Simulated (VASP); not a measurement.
# CdS (F-43m) in VASP: single point with PBE

Aim: the single point of CdS with PBE.

Program: VASP 6.6.1. These are calculated values, not measurements. Logs are shortened: lines on timing, memory, paths and dates and some standing lists are left out, and cuts for length are marked.

**1. The cell of the first run**

The structure is cubic, space group F-43m (No. 216). Conventional cell: a = 5.840 Å, b = 5.840 Å, c = 5.840 Å, α = 90.00°, β = 90.00°, γ = 90.00°. Within 3.3 Å of Cd (site symmetry -43m) lie 4 S at 2.53 Å. Within 3.3 Å of S (site symmetry -43m) lie 4 Cd at 2.53 Å.

**2. Single point, PBE**

The input, INCAR:

```
  ALGO = Normal
  EDIFF = 1E-6
  ENCUT = 500
  GGA = PE
  GGA_COMPAT = F
  ISIF = 2
  ISMEAR = 0
  LASPH = T
  LCHARG = F
  LREAL = F
  LWAVE = F
  NBANDS = 16
  NELM = 120
  PREC = Accurate
  SIGMA = 0.02
```

The input, KPOINTS:

```
k-points
0
Gamma
  8 8 8
```

The input, POSCAR:

```
CdS
1.0
    0.0000000000      2.9200000000      2.9200000000
    2.9200000000      0.0000000000      2.9200000000
    2.9200000000      2.9200000000      0.0000000000
Cd S
1 1
Direct
    0.0000000000      0.0000000000      0.0000000000
    0.2500000000      0.2500000000      0.2500000000
```

Potentials or basis: VASP PAW PBE potentials, release 64 (Cd, S).

Launch:

```bash
$ cat potpaw_PBE.64/Cd/POTCAR potpaw_PBE.64/S/POTCAR > POTCAR
$ mpirun -np 1 vasp_std > vasp.out
```

OUTCAR:

```text
EDIFF = 1E-6
   ENCUT = 500
   GGA = PE
   ISIF = 2
   ISMEAR = 0
   LASPH = T
   LREAL = F
   NELM = 120
   PREC = Accurate

 ion  position               nearest neighbor table
   1  0.000  0.000  0.000-   2 2.53   2 2.53   2 2.53   2 2.53
   2  0.250  0.250  0.250-   1 2.53   1 2.53   1 2.53   1 2.53

  LATTYP: Found a face centered cubic cell.
 ALAT       =     5.8400000000

  Lattice vectors:

 A1 = (   0.0000000000,   2.9200000000,   2.9200000000)
 A2 = (   2.9200000000,   0.0000000000,   2.9200000000)
 A3 = (   2.9200000000,   2.9200000000,   0.0000000000)

Analysis of symmetry for initial positions (statically):
=====================================================================
 Subroutine PRICEL returns:
 Original cell was already a primitive cell.

 Routine SETGRP: Setting up the symmetry group for a
 face centered cubic supercell.

 Subroutine GETGRP returns: Found 24 space group operations
 (whereof 24 operations were pure point group operations)
 out of a pool of 48 trial point group operations.

The static configuration has the point symmetry T_d .

Analysis of symmetry for dynamics (positions and initial velocities):
=====================================================================
 Subroutine PRICEL returns:
 Original cell was already a primitive cell.

 Routine SETGRP: Setting up the symmetry group for a
 face centered cubic supercell.

 Subroutine GETGRP returns: Found 24 space group operations
 (whereof 24 operations were pure point group operations)
 out of a pool of 48 trial point group operations.

The dynamic configuration has the point symmetry T_d .

 Subroutine INISYM returns: Found 24 space group operations
 (whereof 24 operations are pure point group operations),
 and found     1 'primitive' translations

----------------------------------------------------------------------------------------

                                     Primitive cell

  volume of cell :      49.7942

  direct lattice vectors                    reciprocal lattice vectors
     0.000000000  2.920000000  2.920000000    -0.171232877  0.171232877  0.171232877
     2.920000000  0.000000000  2.920000000     0.171232877 -0.171232877  0.171232877
     2.920000000  2.920000000  0.000000000     0.171232877  0.171232877 -0.171232877

  length of vectors
     4.129503602  4.129503602  4.129503602     0.296584042  0.296584042  0.296584042

  position of ions in fractional coordinates (direct lattice)
     0.000000000  0.000000000  0.000000000
     0.250000000  0.250000000  0.250000000

  ion indices of the primitive-cell ions
   primitive index   ion index
                 1           1
                 2           2

----------------------------------------------------------------------------------------

 KPOINTS: k-points

Automatic generation of k-mesh.
 Grid dimensions read from file:
 generate k-points for:    8    8    8

 Generating k-lattice:

  Cartesian coordinates                     Fractional coordinates (reciprocal lattice)
    -0.021404110  0.021404110  0.021404110     0.125000000  0.000000000  0.000000000
     0.021404110 -0.021404110  0.021404110     0.000000000  0.125000000  0.000000000
     0.021404110  0.021404110 -0.021404110     0.000000000  0.000000000  0.125000000

  Length of vectors
     0.037073005  0.037073005  0.037073005

  Shift w.r.t. Gamma in fractional coordinates (k-lattice)
     0.000000000  0.000000000  0.000000000

 Subroutine IBZKPT returns following result:
 ===========================================

 Found     29 irreducible k-points:

 Following reciprocal coordinates:
            Coordinates               Weight
  0.000000  0.000000  0.000000      1.000000
  0.125000  0.000000  0.000000      8.000000
  0.250000  0.000000  0.000000      8.000000
  0.375000  0.000000  0.000000      8.000000
  0.500000  0.000000  0.000000      4.000000
  0.125000  0.125000  0.000000      6.000000
[... 16 lines left out ...]
  0.500000  0.250000  0.125000     48.000000
 -0.375000  0.250000  0.125000     24.000000
 [... further k-points ...]
   k-points           NKPTS =     29   k-points in BZ     NKDIM =     29   number of bands    NBANDS=     16
   number of dos      NEDOS =    301   number of ions     NIONS =      2
   total plane-waves  NPLWV =  27000
   dimension x,y,z NGX =    30 NGY =   30 NGZ =   30
   dimension x,y,z NGXF=    60 NGYF=   60 NGZF=   60
   ions per type =               1   1
   NGX,Y,Z   is equivalent  to a cutoff of  12.08, 12.08, 12.08 a.u.
   NGXF,Y,Z  is equivalent  to a cutoff of  24.15, 24.15, 24.15 a.u.
 SYSTEM =  unknown system
   PREC   = accura    normal or accurate (medium, high low for compatibility)
   ISTART =      0    job   : 0-new  1-cont  2-samecut
   ICHARG =      2    charge: 1-file 2-atom 10-const
   ISPIN  =      1    spin polarized calculation?
   LNONCOLLINEAR =      F non collinear calculations
   LSORBIT =      F    spin-orbit coupling
   LASPH  =      T    aspherical Exc in radial PAW
   ENCUT  =  500.0 eV  36.75 Ry    6.06 a.u.   7.53  7.53  7.53*2*pi/ulx,y,z
   NELM   =    120;   NELMIN=  2; NELMDL= -5     # of ELM steps
   EDIFF  = 0.1E-05   stopping-criterion for ELM
   LREAL  =      F    real-space projection
   EDIFFG = 0.1E-04   stopping-criterion for IOM
   NSW    =      0    number of steps for IOM
   IBRION =     -1    ionic relax: 0-MD 1-quasi-New 2-CG
   NFREE  =      0    steps in history (QN), initial steepest desc. (CG)
   ISIF   =      2    stress and relaxation
   ISYM   =      2    0-nonsym 1-usesym 2-fastsym
   POTIM  = 0.5000    time-step for ionic-motion
   TEBEG  =    0.0;   TEEND  =   0.0 temperature during run
   PSTRESS=    0.0 pullay stress
   NELECT =      18.0000    total number of electrons
   NUPDOWN=      -1.0000    fix difference up-down
   EMIN   =  10.00;   EMAX   =-10.00  energy-range for DOS
   EFERMI =   0.00;   METHOD = LEGACY
   ISMEAR =     0;   SIGMA  =   0.02  broadening in eV -4-tet -1-fermi 0-gaus
   EFERMI_NEDOS =   21; number of points for ismear=-14 and -15
   IALGO  =     38    algorithm
   IMIX   =      4    mixing-type and parameters
     AMIX     =   0.40;   BMIX     =  1.00
     AMIX_MAG =   1.60;   BMIX_MAG =  1.00
  volume/ion in A,a.u.               =      24.90       168.01
  Fermi-wavevector in a.u.,A,eV,Ry     =   1.166199  2.203797 18.504210  1.360021
  Thomas-Fermi vector in A             =   2.302716
   LORBIT       =      0    0 simple, 1 ext, 2 COOP (PROOUT), +10 PAW based schemes
   GGA     = PE    functional components
   LHFCALC =     F    Hartree Fock is set to
   AEXX    =    0.0000 exact exchange contribution
   IVDW    =     0    specifies the selected vdW correction
   LEPSILON=     F    determine dielectric tensor
   LRPA    =     F    only Hartree local field effects (RPA)
 non-spin polarized calculation
 Gauss-broadening in eV      SIGMA  =   0.02
  energy-cutoff  :      500.00
  volume of cell :       49.79
 maximum number of plane-waves:      1283
   NGX = 15   NGY = 15   NGZ = 15

 number of electron      18.0000001 magnetization

 Free energy of the ion-electron system (eV)
  ---------------------------------------------------
  ext. energy  EPLUGINS =         0.00000000
  ---------------------------------------------------
  free energy    TOTEN  =        -6.12466022 eV

  energy without entropy =       -6.12466022  energy(sigma->0) =       -6.12466022

 E-fermi :   1.3845     XC(G=0):  -9.1328

 val. band max:        1.2836457595   @ k =   0.0000   0.0000   0.0000
 cond. band min:       2.4253449256   @ k =   0.0000   0.0000   0.0000
 fundamental gap:      1.1416991661
 Fermi energy:         1.3844980880

 k-point     1 :       0.0000    0.0000    0.0000
  band No.  band energies     occupation
      1     -11.0642      2.00000
      2      -6.4316      2.00000
      3      -6.4316      2.00000
      4      -6.4316      2.00000
      5      -5.9566      2.00000
      6      -5.9566      2.00000
[... 8 lines left out ...]
     15      12.7587      0.00000
     16      12.7587      0.00000

 k-point     2 :       0.1250    0.0000    0.0000
  band No.  band energies     occupation
      1     -11.0026      2.00000
      2      -6.4092      2.00000
      3      -6.4092      2.00000
      4      -6.3780      2.00000
      5      -5.9576      2.00000
      6      -5.9576      2.00000
[... 8 lines left out ...]
     15      12.1625      0.00000
     16      13.2795      0.00000

 k-point     3 :       0.2500    0.0000    0.0000
  band No.  band energies     occupation
      1     -10.8531      2.00000
      2      -6.3609      2.00000
      3      -6.3609      2.00000
      4      -6.1861      2.00000
      5      -5.9523      2.00000
      6      -5.9523      2.00000
[... 8 lines left out ...]
     15      11.9273      0.00000
     16      12.6107      0.00000

 k-point     4 :       0.3750    0.0000    0.0000
  band No.  band energies     occupation
      1     -10.7036      2.00000
      2      -6.3237      2.00000
      3      -6.3237      2.00000
      4      -5.9324      2.00000
      5      -5.9324      2.00000
      6      -5.8340      2.00000
[... 8 lines left out ...]
     15      12.7815      0.00000
     16      12.7815      0.00000

 k-point     5 :       0.5000    0.0000    0.0000
  band No.  band energies     occupation
      1     -10.6422      2.00000
      2      -6.3123      2.00000
      3      -6.3123      2.00000
      4      -5.9191      2.00000
      5      -5.9191      2.00000
      6      -5.5797      2.00000
[... 8 lines left out ...]
     15      13.8262      0.00000
     16      13.8262      0.00000

 k-point     6 :       0.1250    0.1250    0.0000
  band No.  band energies     occupation
      1     -10.9822      2.00000
      2      -6.3882      2.00000
      3      -6.3878      2.00000
      4      -6.3878      2.00000
      5      -5.9725      2.00000
      6      -5.9440      2.00000
[... 8 lines left out ...]
     15      12.8599      0.00000
     16      13.9214      0.00000

 k-point     7 :       0.2500    0.1250    0.0000
  band No.  band energies     occupation
      1     -10.8624      2.00000
      2      -6.3579      2.00000
      3      -6.3359      2.00000
      4      -6.2495      2.00000
      5      -5.9751      2.00000
      6      -5.9317      2.00000
[... 8 lines left out ...]
     15      12.7377      0.00000
     16      13.9972      0.00000

 k-point     8 :       0.3750    0.1250    0.0000
  band No.  band energies     occupation
      1     -10.7136      2.00000
      2      -6.3196      2.00000
      3      -6.2925      2.00000
      4      -6.0321      2.00000
      5      -5.9171      2.00000
      6      -5.8706      2.00000
[... 8 lines left out ...]
     15      13.2631      0.00000
     16      13.4536      0.00000

 k-point     9 :       0.5000    0.1250    0.0000
  band No.  band energies     occupation
      1     -10.6238      2.00000
      2      -6.3003      2.00000
      3      -6.2786      2.00000
      4      -5.9600      2.00000
      5      -5.9158      2.00000
      6      -5.5693      2.00000
[... 8 lines left out ...]
     15      13.6928      0.00000
     16      13.8566      0.00000
[... 172 lines left out ...]
 k-point    19 :       0.5000    0.3750    0.0000
  band No.  band energies     occupation
      1     -10.5317      2.00000
      2      -6.2169      2.00000
      3      -6.1163      2.00000
      4      -6.0960      2.00000
      5      -5.8838      2.00000
      6      -5.5248      2.00000
[... 8 lines left out ...]
     15      13.9662      0.00000
     16      14.9362      0.00000

 k-point    20 :      -0.3750    0.3750    0.0000
  band No.  band energies     occupation
      1     -10.5242      2.00000
      2      -6.2352      2.00000
      3      -6.1417      2.00000
      4      -6.0451      2.00000
      5      -5.9122      2.00000
      6      -5.3845      2.00000
[... 8 lines left out ...]
     15      13.2925      0.00000
     16      15.5185      0.00000

 k-point    21 :       0.5000    0.5000    0.0000
  band No.  band energies     occupation
      1     -10.5119      2.00000
      2      -6.2190      2.00000
      3      -6.0859      2.00000
      4      -6.0859      2.00000
      5      -5.8702      2.00000
      6      -5.5154      2.00000
[... 8 lines left out ...]
     15      13.6482      0.00000
     16      14.7728      0.00000

 k-point    22 :       0.3750    0.2500    0.1250
  band No.  band energies     occupation
      1     -10.7433      2.00000
      2      -6.3092      2.00000
      3      -6.2832      2.00000
      4      -6.1202      2.00000
      5      -5.9490      2.00000
      6      -5.8963      2.00000
[... 8 lines left out ...]
     15      13.2861      0.00000
     16      15.1602      0.00000

 k-point    23 :       0.5000    0.2500    0.1250
  band No.  band energies     occupation
      1     -10.6259      2.00000
      2      -6.2737      2.00000
      3      -6.2481      2.00000
      4      -6.0216      2.00000
      5      -5.9232      2.00000
      6      -5.6666      2.00000
[... 8 lines left out ...]
     15      14.0981      0.00000
     16      14.3699      0.00000

 k-point    24 :      -0.3750    0.2500    0.1250
  band No.  band energies     occupation
      1     -10.5780      2.00000
      2      -6.2690      2.00000
      3      -6.2313      2.00000
      4      -5.9819      2.00000
      5      -5.9300      2.00000
      6      -5.4667      2.00000
[... 8 lines left out ...]
     15      13.5765      0.00000
     16      14.4429      0.00000

 [... further k-points ...]

------------------------ aborting loop because EDIFF is reached ----------------------------------------

  FORCE on cell =-STRESS in cart. coord.  units (eV):
  Direction    XX          YY          ZZ          XY          YZ          ZX
  --------------------------------------------------------------------------------------
  -------------------------------------------------------------------------------------
  Total        0.9189036      0.9189036      0.9189036     -0.0000000     -0.0000000      0.0000000
  in kB       29.5666417     29.5666417     29.5666417     -0.0000000     -0.0000000      0.0000000
  external PRESSURE =      29.5666417 kB  Pullay stress =       0.0000000 kB

 VOLUME and BASIS-vectors are now :
 -----------------------------------------------------------------------------
  energy-cutoff  :      500.00
  volume of cell :       49.79
      direct lattice vectors                 reciprocal lattice vectors
     0.000000000  2.920000000  2.920000000    -0.171232877  0.171232877  0.171232877
     2.920000000  0.000000000  2.920000000     0.171232877 -0.171232877  0.171232877
     2.920000000  2.920000000  0.000000000     0.171232877  0.171232877 -0.171232877

 POSITION                                       TOTAL-FORCE (eV/Angst)
 -----------------------------------------------------------------------------------
      0.00000      0.00000      0.00000         0.000000      0.000000      0.000000
      1.46000      1.46000      1.46000        -0.000000     -0.000000     -0.000000
 -----------------------------------------------------------------------------------
    total drift:                                0.000000      0.000000      0.000000

  FREE ENERGIE OF THE ION-ELECTRON SYSTEM (eV)
  ---------------------------------------------------
  free  energy   TOTEN  =        -6.1246602217 eV

  energy  without entropy=       -6.1246602217  energy(sigma->0) =       -6.12466022
```

It took 37 s on 1 thread of Intel Xeon 8481C, shared host; peak memory 0.17 GiB.

What came out:

- Free energy: -6.1247 eV
- Pressure: 3.0 GPa
- Band gap on the k mesh: 1.14 eV
